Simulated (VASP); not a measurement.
# GaAs in VASP: settings compared, part 2 of 2

VASP 6.6.1.

## Step 5: Single point, revPBE+D3(BJ), collinear spin (21.69 Å³/atom)

This run uses another cell than the first one, of 21.69 Å³/atom.

Contents of INCAR:

```
PREC     = Accurate       # precision mode
ENCUT    = 520            # plane-wave cutoff, eV
EDIFF    = 1E-6           # SCF threshold, eV
ISMEAR   = 1              # smearing method
SIGMA    = 0.025          # smearing width, eV
LREAL    = False          # projectors in reciprocal space
LASPH    = True           # aspherical terms in the spheres
NELM     = 150            # most SCF steps
ALGO     = Normal         # electronic algorithm
ISIF     = 2              # what is computed and relaxed
LWAVE    = False          # write WAVECAR
LCHARG   = False          # write CHGCAR
ISPIN    = 2              # spin polarisation
MAGMOM   = 1 0            # initial moments
LORBIT   = 11             # projections on sites
NUPDOWN  = 1.0            # fixed moment
GGA      = RE             # functional
IVDW     = 12             # dispersion correction
NBANDS   = 20             # bands
```

Contents of KPOINTS:

```
regular mesh
0
Gamma
  8 8 8
```

Contents of POSCAR:

```
GaAs
1.0
    0.0000000000      2.7886446409      2.7886446409
    2.7886446409      0.0000000000      2.7886446409
    2.7886446409      2.7886446409      0.0000000000
As Ga
1 1
Direct
    0.7500000000      0.7500000000      0.7500000000
    0.0000000000      0.0000000000      0.0000000000
```

Potentials or basis: VASP PAW PBE potentials, release 64 (As, Ga_d).

Run with:

```bash
$ cat potpaw_PBE.64/As/POTCAR potpaw_PBE.64/Ga_d/POTCAR > POTCAR
$ mpirun -np 1 vasp_std > vasp.out
```

OUTCAR:

```text
PREC = Accurate
   ENCUT = 520
   EDIFF = 1E-6
   ISMEAR = 1
   LREAL = False
   LASPH = True
   NELM = 150
   ISIF = 2
   ISPIN = 2
   LORBIT = 11
   NUPDOWN = 1.0
   GGA = RE
   IVDW = 12
 IVDW          = 12

 ion  position               nearest neighbor table
   1  0.750  0.750  0.750-   2 2.42   2 2.42   2 2.42   2 2.42
   2  0.000  0.000  0.000-   1 2.42   1 2.42   1 2.42   1 2.42

  LATTYP: Found a face centered cubic cell.
 ALAT       =     5.5772892818

  Lattice vectors:

 A1 = (   0.0000000000,   2.7886446409,   2.7886446409)
 A2 = (   2.7886446409,   0.0000000000,   2.7886446409)
 A3 = (   2.7886446409,   2.7886446409,   0.0000000000)

Analysis of symmetry for initial positions (statically):
=====================================================================
 Subroutine PRICEL returns:
 Original cell was already a primitive cell.

 Routine SETGRP: Setting up the symmetry group for a
 face centered cubic supercell.

 Subroutine GETGRP returns: Found 24 space group operations
 (whereof 24 operations were pure point group operations)
 out of a pool of 48 trial point group operations.

The static configuration has the point symmetry T_d .

Analysis of symmetry for dynamics (positions and initial velocities):
=====================================================================
 Subroutine PRICEL returns:
 Original cell was already a primitive cell.

 Routine SETGRP: Setting up the symmetry group for a
 face centered cubic supercell.

 Subroutine GETGRP returns: Found 24 space group operations
 (whereof 24 operations were pure point group operations)
 out of a pool of 48 trial point group operations.

The dynamic configuration has the point symmetry T_d .

Analysis of structural, dynamic, and magnetic symmetry:
=====================================================================
 Subroutine PRICEL returns:
 Original cell was already a primitive cell.

[... 150 lines left out ...]
  ext. energy  EPLUGINS =         0.00000000
  ---------------------------------------------------
  free energy    TOTEN  =        -6.10294538 eV

  energy without entropy =       -6.10265855  energy(sigma->0) =       -6.10284977

 E-fermi :   2.9699     XC(G=0):  -9.7603

 val. band max:        6.5474890690   @ k =  -0.2500   0.1250   0.0000
 cond. band min:       2.9784309286   @ k =   0.3750   0.1250   0.0000
 fundamental gap:     -3.5690581404
 Fermi energy:         6.5617818822

 spin component 1

 k-point     1 :       0.0000    0.0000    0.0000
  band No.  band energies     occupation
      1     -10.5007      1.00000
      2     -10.5007      1.00000
      3     -10.5007      1.00000
      4     -10.3991      1.00000
      5     -10.3991      1.00000
      6      -9.0321      1.00000
[... 541 lines left out ...]
     19      21.3972      0.00000
     20      22.6455      0.00000

 [... further k-points ...]

 spin component 2

 k-point     1 :       0.0000    0.0000    0.0000
  band No.  band energies     occupation
      1     -10.4246      1.00000
      2     -10.4246      1.00000
      3     -10.4246      1.00000
      4     -10.3353      1.00000
      5     -10.3353      1.00000
      6      -8.5297      1.00000
[... 541 lines left out ...]
     19      21.9203      0.00000
     20      23.2545      0.00000

 [... further k-points ...]

------------------------ aborting loop because EDIFF is reached ----------------------------------------

 Edisp (eV)   -1.30144

 E8    (eV) :    -0.9218

  FORCE on cell =-STRESS in cart. coord.  units (eV):
  Direction    XX          YY          ZZ          XY          YZ          ZX
  --------------------------------------------------------------------------------------
  -------------------------------------------------------------------------------------
  Total       2.17746     2.17746     2.17746    -0.00000    -0.00000     0.00000
  in kB      80.43603    80.43603    80.43603    -0.00000    -0.00000     0.00000
  external pressure =       80.44 kB  Pullay stress =        0.00 kB

 VOLUME and BASIS-vectors are now :
 -----------------------------------------------------------------------------
  energy-cutoff  :      520.00
  volume of cell :       43.37
      direct lattice vectors                 reciprocal lattice vectors
     0.000000000  2.788644641  2.788644641    -0.179298571  0.179298571  0.179298571
     2.788644641  0.000000000  2.788644641     0.179298571 -0.179298571  0.179298571
     2.788644641  2.788644641  0.000000000     0.179298571  0.179298571 -0.179298571

 POSITION                                       TOTAL-FORCE (eV/Angst)
 -----------------------------------------------------------------------------------
      4.18297      4.18297      4.18297        -0.000000     -0.000000     -0.000000
      0.00000      0.00000      0.00000         0.000000      0.000000      0.000000
 -----------------------------------------------------------------------------------
    total drift:                               -0.000001     -0.000001     -0.000001

  FREE ENERGIE OF THE ION-ELECTRON SYSTEM (eV)
  ---------------------------------------------------
  free  energy   TOTEN  =        -7.4043872466 eV

  energy  without entropy=       -7.4041004146  energy(sigma->0) =       -7.40429164

 total charge

# of ion       s       p       d       tot
------------------------------------------
    1        1.252   1.523   0.050   2.824
    2        0.955   0.798  10.001  11.754
--------------------------------------------------
tot          2.206   2.320  10.051  14.578

 magnetization (x)

# of ion       s       p       d       tot
------------------------------------------
    1        0.043   0.244   0.022   0.308
    2        0.083   0.123   0.035   0.241
--------------------------------------------------
tot          0.126   0.367   0.056   0.549
```

OSZICAR:

```text
N       E                     dE             d eps       ncg     rms          rms(c)
DAV:   1     0.107929743517E+03    0.10793E+03   -0.80522E+03  2516   0.121E+03
DAV:   2     0.443503700737E+01   -0.10349E+03   -0.96176E+02  2520   0.325E+02
DAV:   3    -0.593700258804E+01   -0.10372E+02   -0.10228E+02  2680   0.690E+01
DAV:   4    -0.613092914671E+01   -0.19393E+00   -0.19365E+00  2760   0.981E+00
DAV:   5    -0.613283289818E+01   -0.19038E-02   -0.19036E-02  2628   0.972E-01    0.335E+00
DAV:   6    -0.610704645271E+01    0.25786E-01   -0.12780E-01  3240   0.505E+00    0.197E+00
DAV:   7    -0.610178948933E+01    0.52570E-02   -0.33308E-02  2872   0.126E+00    0.102E+00
DAV:   8    -0.610266865640E+01   -0.87917E-03   -0.50173E-03  2604   0.393E-01    0.313E-01
DAV:   9    -0.610281972975E+01   -0.15107E-03   -0.10404E-03  2776   0.290E-01    0.694E-02
DAV:  10    -0.610290483686E+01   -0.85107E-04   -0.24101E-04  2584   0.110E-01    0.419E-02
DAV:  11    -0.610293167396E+01   -0.26837E-04   -0.21646E-05  2724   0.411E-02    0.194E-02
DAV:  12    -0.610294382215E+01   -0.12148E-04   -0.17848E-05  2440   0.211E-02    0.970E-03
DAV:  13    -0.610294512797E+01   -0.13058E-05   -0.19138E-06  2720   0.796E-03    0.231E-03
DAV:  14    -0.610294537896E+01   -0.25099E-06   -0.11056E-07  1592   0.209E-03
   1 F= -.74043872E+01 E0= -.74042916E+01  d E =-.286832E-03  mag=     1.0000
```

stdout:

```text
POSCAR found type information on POSCAR AsGa
 POSCAR found :  2 types and       2 ions
 scaLAPACK will be used
 -----------------------------------------------------------------------------
|                                                                             |
|                                                                             |
|     You enforced a specific xc type in the INCAR file but a different       |
|     I HOPE YOU KNOW WHAT YOU ARE DOING!                                     |
|                                                                             |
 -----------------------------------------------------------------------------

 LDA part: xc-table for (Slater+PW92), standard interpolation
 POSCAR, INCAR and KPOINTS ok, starting setup
 FFT: planning ... GRIDC
 FFT: planning ... GRID_SOFT
 FFT: planning ... GRID
 WAVECAR not read
 entering main loop
```

It took 23 s on 1 thread of Intel Xeon 6975P-C (Granite Rapids), shared host; peak memory 0.21 GiB.

What came out:

| Quantity | Value |
| --- | --- |
| Free energy | -7.4044 eV |
| Pressure | 8.0 GPa |
| Net moment | 1.00 μB per cell |
| Site moments | As +0.31; Ga +0.24 μB |
| Valence electrons inside the program's atomic spheres | As 2.82; Ga 11.75 |
| Dispersion energy per atom | -0.651 eV |

Caveat: the cell stands under pressure; the PAW data sets were made with another functional, which shifts forces and pressure a little; the total moment is fixed, so each spin has its own Fermi level.

## Step 6: Summary

| level | spin | fixed moment (μB) | cell | k mesh | cutoff (eV) | smearing | dipole correction | grid for exact exchange (PRECFOCK) | share of exact exchange | screening parameter | gap on the mesh (eV) | pressure (GPa) | moment (μB) |
| --- | --- | --- | --- | --- | --- | --- | --- | --- | --- | --- | --- | --- | --- |
| PBE-based screened hybrid with 25 % exact exchange | off | - | a = 4.050 Å, angles 60.0°, 2 atoms, atomic positions A | 4 × 4 × 4 | 520 | fermi-dirac 0.05 eV | no | Normal | 0.25 | 0.3 1/Å | 0.96 | -1.2 | - |
| PBE | off | - | a = 3.998 Å, angles 60.0°, 2 atoms, atomic positions B | 7 × 7 × 7 | 450 | gaussian 0.02 eV | - | - | - | - | 0.46 | 3.4 | - |
| revPBE+D3(BJ) | collinear | 1.0 | a = 3.916 Å, angles 60.0°, 2 atoms, atomic positions A | 8 × 8 × 8 | 520 | methfessel-paxton 0.025 eV | no | - | - | - | - | 9.5 | 1.00 |
| revPBE+D3(BJ) | collinear | 1.0 | a = 3.944 Å, angles 60.0°, 2 atoms, atomic positions A | 8 × 8 × 8 | 520 | methfessel-paxton 0.025 eV | no | - | - | - | - | 8.0 | 1.00 |

Alike in all rows: task single point; potentials or basis VASP PAW PBE potentials, release 64 (As, Ga_d).

Caveats: some runs use coarse meshes; the PAW data sets were made with another functional, which shifts forces and pressure a little (at least some runs); the cell stands under pressure (at least some runs); the total moment is fixed, so each spin has its own Fermi level (at least some runs); an odd mesh through Γ misses points on the zone boundary, where band edges can lie (at least some runs).

Absolute energies hang on the potentials; compare differences alone.
